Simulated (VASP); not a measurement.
# GaN (F-43m) in VASP: single point with r2SCAN

Aim: the single point of GaN with r2SCAN.

Program: VASP 6.6.1. These are calculated values, not measurements. Logs are shortened: lines on timing, memory, paths and dates and some standing lists are left out, and cuts for length are marked.

## 1. The cell of the first run

Symmetry: F-43m, No. 216, cubic system. The conventional cell has a = 4.498 Å, b = 4.498 Å, c = 4.498 Å, α = 90.00°, β = 90.00°, γ = 90.00°. Ga (site symmetry -43m) has 4 N at 1.95 Å within 2.6 Å. Within 2.6 Å of N (site symmetry -43m) lie 4 Ga at 1.95 Å.

## 2. Single point, r2SCAN

Contents of POSCAR:

```
GaN
1.0
    0.0000000000      2.2489367515      2.2489367515
    2.2489367515      0.0000000000      2.2489367515
    2.2489367515      2.2489367515      0.0000000000
Ga N
1 1
Direct
    0.0000000000      0.0000000000      0.0000000000
    0.7500000000      0.7500000000      0.7500000000
```

Contents of INCAR.step1:

```
SYSTEM = GaN
  ALGO = Normal
  EDIFF = 1E-5
  ENCUT = 660
  GGA = PE
  GGA_COMPAT = .FALSE.
  ISMEAR = 0
  LASPH = .TRUE.
  LCHARG = .FALSE.
  LREAL = .FALSE.
  LWAVE = .TRUE.
  NBANDS = 16
  NELM = 120
  PREC = Accurate
  SIGMA = 0.02
```

Contents of INCAR.step2:

```
SYSTEM = GaN
  ALGO = Normal
  EDIFF = 1E-6
  ENCUT = 660
  GGA_COMPAT = .FALSE.
  ISIF = 2
  ISMEAR = 0
  ISTART = 1
  LASPH = .TRUE.
  LCHARG = .FALSE.
  LMIXTAU = .TRUE.
  LREAL = .FALSE.
  LWAVE = .FALSE.
  METAGGA = R2SCAN
  NBANDS = 16
  NELM = 120
  PREC = Accurate
  SIGMA = 0.02
```

Contents of KPOINTS:

```
k-points
0
G
  10 10 10
  0 0 0
```

Potentials or basis: VASP PAW PBE potentials, release 64 (Ga_d, N).

Command:

```console
$ cat potpaw_PBE.64/Ga_d/POTCAR potpaw_PBE.64/N/POTCAR > POTCAR
$ cp INCAR.step1 INCAR
$ mpirun -np 1 vasp_std > vasp.out
$ cp INCAR.step2 INCAR
$ mpirun -np 1 vasp_std > vasp.out
```

OUTCAR:

```text
SYSTEM = GaN
   EDIFF = 1E-6
   ENCUT = 660
   ISIF = 2
   ISMEAR = 0
   ISTART = 1
   LASPH = .TRUE.
   LREAL = .FALSE.
   METAGGA = R2SCAN
   NELM = 120
   PREC = Accurate

 ion  position               nearest neighbor table
   1  0.000  0.000  0.000-   2 1.95   2 1.95   2 1.95   2 1.95
   2  0.750  0.750  0.750-   1 1.95   1 1.95   1 1.95   1 1.95

  LATTYP: Found a face centered cubic cell.
 ALAT       =     4.4978735030

  Lattice vectors:

 A1 = (   0.0000000000,   2.2489367515,   2.2489367515)
 A2 = (   2.2489367515,   0.0000000000,   2.2489367515)
 A3 = (   2.2489367515,   2.2489367515,   0.0000000000)

Analysis of symmetry for initial positions (statically):
=====================================================================
 Subroutine PRICEL returns:
 Original cell was already a primitive cell.

 Routine SETGRP: Setting up the symmetry group for a
 face centered cubic supercell.

 Subroutine GETGRP returns: Found 24 space group operations
 (whereof 24 operations were pure point group operations)
 out of a pool of 48 trial point group operations.

The static configuration has the point symmetry T_d .

Analysis of symmetry for dynamics (positions and initial velocities):
=====================================================================
 Subroutine PRICEL returns:
 Original cell was already a primitive cell.

 Routine SETGRP: Setting up the symmetry group for a
 face centered cubic supercell.

 Subroutine GETGRP returns: Found 24 space group operations
 (whereof 24 operations were pure point group operations)
 out of a pool of 48 trial point group operations.

The dynamic configuration has the point symmetry T_d .

 Subroutine INISYM returns: Found 24 space group operations
 (whereof 24 operations are pure point group operations),
 and found     1 'primitive' translations

----------------------------------------------------------------------------------------

                                     Primitive cell

  volume of cell :      22.7490

  direct lattice vectors                    reciprocal lattice vectors
     0.000000000  2.248936752  2.248936752    -0.222327284  0.222327284  0.222327284
     2.248936752  0.000000000  2.248936752     0.222327284 -0.222327284  0.222327284
     2.248936752  2.248936752  0.000000000     0.222327284  0.222327284 -0.222327284

  length of vectors
     3.180476855  3.180476855  3.180476855     0.385082152  0.385082152  0.385082152

  position of ions in fractional coordinates (direct lattice)
     0.000000000  0.000000000  0.000000000
     0.750000000  0.750000000  0.750000000

  ion indices of the primitive-cell ions
   primitive index   ion index
                 1           1
                 2           2

----------------------------------------------------------------------------------------

 KPOINTS: k-points

Automatic generation of k-mesh.
 Grid dimensions read from file:
 generate k-points for:   10   10   10

 Generating k-lattice:

  Cartesian coordinates                     Fractional coordinates (reciprocal lattice)
    -0.022232728  0.022232728  0.022232728     0.100000000  0.000000000  0.000000000
     0.022232728 -0.022232728  0.022232728     0.000000000  0.100000000  0.000000000
     0.022232728  0.022232728 -0.022232728     0.000000000  0.000000000  0.100000000

  Length of vectors
     0.038508215  0.038508215  0.038508215

  Shift w.r.t. Gamma in fractional coordinates (k-lattice)
     0.000000000  0.000000000  0.000000000

 Subroutine IBZKPT returns following result:
 ===========================================

 Found     47 irreducible k-points:

 Following reciprocal coordinates:
            Coordinates               Weight
  0.000000  0.000000  0.000000      1.000000
  0.100000  0.000000  0.000000      8.000000
  0.200000  0.000000  0.000000      8.000000
  0.300000  0.000000  0.000000      8.000000
  0.400000  0.000000  0.000000      8.000000
  0.500000  0.000000  0.000000      4.000000
[... 16 lines left out ...]
  0.300000  0.300000  0.000000      6.000000
  0.400000  0.300000  0.000000     24.000000
 [... further k-points ...]
   k-points           NKPTS =     47   k-points in BZ     NKDIM =     47   number of bands    NBANDS=     16
   number of dos      NEDOS =    301   number of ions     NIONS =      2
   total plane-waves  NPLWV =  21952
   dimension x,y,z NGX =    28 NGY =   28 NGZ =   28
   dimension x,y,z NGXF=    56 NGYF=   56 NGZF=   56
   ions per type =               1   1
   NGX,Y,Z   is equivalent  to a cutoff of  14.64, 14.64, 14.64 a.u.
   NGXF,Y,Z  is equivalent  to a cutoff of  29.27, 29.27, 29.27 a.u.
 SYSTEM =  GaN
   PREC   = accura    normal or accurate (medium, high low for compatibility)
   ISTART =      1    job   : 0-new  1-cont  2-samecut
   ICHARG =      0    charge: 1-file 2-atom 10-const
   ISPIN  =      1    spin polarized calculation?
   LNONCOLLINEAR =      F non collinear calculations
   LSORBIT =      F    spin-orbit coupling
   LASPH  =      T    aspherical Exc in radial PAW
   ENCUT  =  660.0 eV  48.51 Ry    6.96 a.u.   6.66  6.66  6.66*2*pi/ulx,y,z
   NELM   =    120;   NELMIN=  2; NELMDL=  0     # of ELM steps
   EDIFF  = 0.1E-05   stopping-criterion for ELM
   LREAL  =      F    real-space projection
   EDIFFG = 0.1E-04   stopping-criterion for IOM
   NSW    =      0    number of steps for IOM
   IBRION =     -1    ionic relax: 0-MD 1-quasi-New 2-CG
   NFREE  =      0    steps in history (QN), initial steepest desc. (CG)
   ISIF   =      2    stress and relaxation
   ISYM   =      2    0-nonsym 1-usesym 2-fastsym
   POTIM  = 0.5000    time-step for ionic-motion
   TEBEG  =    0.0;   TEEND  =   0.0 temperature during run
   PSTRESS=    0.0 pullay stress
   NELECT =      18.0000    total number of electrons
   NUPDOWN=      -1.0000    fix difference up-down
   EMIN   =  10.00;   EMAX   =-10.00  energy-range for DOS
   EFERMI =   0.00;   METHOD = LEGACY
   ISMEAR =     0;   SIGMA  =   0.02  broadening in eV -4-tet -1-fermi 0-gaus
   EFERMI_NEDOS =   21; number of points for ismear=-14 and -15
   IALGO  =     38    algorithm
   IMIX   =      4    mixing-type and parameters
     AMIX     =   0.40;   BMIX     =  1.00
     AMIX_MAG =   1.60;   BMIX_MAG =  1.00
  volume/ion in A,a.u.               =      11.37        76.76
  Fermi-wavevector in a.u.,A,eV,Ry     =   1.514183  2.861391 31.194768  2.292751
  Thomas-Fermi vector in A             =   2.623875
   LORBIT       =      0    0 simple, 1 ext, 2 COOP (PROOUT), +10 PAW based schemes
   METAGGA = R2SCAN    functional components
   LHFCALC =     F    Hartree Fock is set to
   AEXX    =    0.0000 exact exchange contribution
   IVDW    =     0    specifies the selected vdW correction
   LEPSILON=     F    determine dielectric tensor
   LRPA    =     F    only Hartree local field effects (RPA)
 non-spin polarized calculation
 Gauss-broadening in eV      SIGMA  =   0.02
  energy-cutoff  :      660.00
  volume of cell :       22.75
 maximum number of plane-waves:       895
   NGX = 13   NGY = 13   NGZ = 13

 number of electron      18.0000005 magnetization

 Free energy of the ion-electron system (eV)
  ---------------------------------------------------
  ext. energy  EPLUGINS =         0.00000000
  ---------------------------------------------------
  free energy    TOTEN  =       -21.89749627 eV

  energy without entropy =      -21.89749627  energy(sigma->0) =      -21.89749627

 E-fermi :   5.2500     XC(G=0): -12.6699

 val. band max:        5.0818406408   @ k =   0.0000   0.0000   0.0000
 cond. band min:       7.2420715839   @ k =   0.0000   0.0000   0.0000
 fundamental gap:      2.1602309430
 Fermi energy:         5.2500238315

 k-point     1 :       0.0000    0.0000    0.0000
  band No.  band energies     occupation
      1     -11.7011      2.00000
      2      -8.7547      2.00000
      3      -8.7547      2.00000
      4      -8.7547      2.00000
      5      -8.3973      2.00000
      6      -8.3973      2.00000
[... 8 lines left out ...]
     15      24.8564      0.00000
     16      24.8564      0.00000

 k-point     2 :       0.1000    0.0000    0.0000
  band No.  band energies     occupation
      1     -11.5892      2.00000
      2      -8.7402      2.00000
      3      -8.7402      2.00000
      4      -8.7145      2.00000
      5      -8.3985      2.00000
      6      -8.3985      2.00000
[... 8 lines left out ...]
     15      23.4344      0.00000
     16      23.5475      0.00000

 k-point     3 :       0.2000    0.0000    0.0000
  band No.  band energies     occupation
      1     -11.3026      2.00000
      2      -8.7062      2.00000
      3      -8.7062      2.00000
      4      -8.5533      2.00000
      5      -8.3973      2.00000
      6      -8.3973      2.00000
[... 8 lines left out ...]
     15      22.6442      0.00000
     16      22.6442      0.00000

 k-point     4 :       0.3000    0.0000    0.0000
  band No.  band energies     occupation
      1     -10.9808      2.00000
      2      -8.6747      2.00000
      3      -8.6747      2.00000
      4      -8.3842      2.00000
      5      -8.3842      2.00000
      6      -8.1764      2.00000
[... 8 lines left out ...]
     15      23.2029      0.00000
     16      23.2029      0.00000
[... 324 lines left out ...]
 k-point    22 :      -0.2000    0.2000    0.0000
  band No.  band energies     occupation
      1     -10.8811      2.00000
      2      -8.6539      2.00000
      3      -8.6439      2.00000
      4      -8.4196      2.00000
      5      -8.4139      2.00000
      6      -8.0059      2.00000
[... 8 lines left out ...]
     15      23.4733      0.00000
     16      26.7176      0.00000

 k-point    23 :       0.3000    0.3000    0.0000
  band No.  band energies     occupation
      1     -10.7836      2.00000
      2      -8.5801      2.00000
      3      -8.5530      2.00000
      4      -8.5530      2.00000
      5      -8.3446      2.00000
      6      -7.9995      2.00000
[... 8 lines left out ...]
     15      27.9617      0.00000
     16      28.6986      0.00000

 k-point    24 :       0.4000    0.3000    0.0000
  band No.  band energies     occupation
      1     -10.6379      2.00000
      2      -8.5994      2.00000
      3      -8.5152      2.00000
      4      -8.5120      2.00000
      5      -8.3345      2.00000
      6      -7.5785      2.00000
[... 8 lines left out ...]
     15      28.4575      0.00000
     16      28.5423      0.00000

 [... further k-points ...]

------------------------ aborting loop because EDIFF is reached ----------------------------------------

  FORCE on cell =-STRESS in cart. coord.  units (eV):
  Direction    XX          YY          ZZ          XY          YZ          ZX
  --------------------------------------------------------------------------------------
  -------------------------------------------------------------------------------------
  Total        0.1786249      0.1786249      0.1786249     -0.0000000     -0.0000000      0.0000000
  in kB       12.5802987     12.5802987     12.5802987     -0.0000000     -0.0000000      0.0000000
  external PRESSURE =      12.5802987 kB  Pullay stress =       0.0000000 kB

 VOLUME and BASIS-vectors are now :
 -----------------------------------------------------------------------------
  energy-cutoff  :      660.00
  volume of cell :       22.75
      direct lattice vectors                 reciprocal lattice vectors
     0.000000000  2.248936752  2.248936752    -0.222327284  0.222327284  0.222327284
     2.248936752  0.000000000  2.248936752     0.222327284 -0.222327284  0.222327284
     2.248936752  2.248936752  0.000000000     0.222327284  0.222327284 -0.222327284

 POSITION                                       TOTAL-FORCE (eV/Angst)
 -----------------------------------------------------------------------------------
      0.00000      0.00000      0.00000        -0.000000      0.000000     -0.000000
      3.37341      3.37341      3.37341         0.000000     -0.000000      0.000000
 -----------------------------------------------------------------------------------
    total drift:                                0.000002      0.000002      0.000001

  FREE ENERGIE OF THE ION-ELECTRON SYSTEM (eV)
  ---------------------------------------------------
  free  energy   TOTEN  =       -21.8974962739 eV

  energy  without entropy=      -21.8974962739  energy(sigma->0) =      -21.89749627
```

Run time: 2.6 min. Hardware: 1 thread of Intel Xeon 8481C, shared host; peak memory 0.18 GiB.

Results:

```yaml
Free_energy: -21.8975 eV
Pressure: 1.3 GPa
Band_gap_on_the_k_mesh: 2.16 eV
```

Levels at points of the mesh, in eV from the valence-band top:
| k point | band 5 | band 6 | band 7 | band 8 | band 9 | band 10 | band 11 | band 12 | band 13 | band 14 |
| --- | --- | --- | --- | --- | --- | --- | --- | --- | --- | --- |
| (0.00, 0.00, 0.00) | -13.48 | -13.48 | 0.00 | 0.00 | 0.00 | 2.16 | 11.05 | 11.05 | 11.05 | 18.64 |
| (0.50, 0.00, 0.00) | -13.43 | -12.35 | -7.20 | -1.00 | -1.00 | 5.21 | 9.47 | 11.03 | 11.03 | 16.56 |
| (0.50, 0.50, 0.00) | -13.40 | -11.97 | -6.24 | -2.80 | -2.80 | 3.77 | 7.28 | 12.63 | 15.01 | 15.01 |

Caveat: the PAW data sets were made with another functional, which shifts forces and pressure a little.
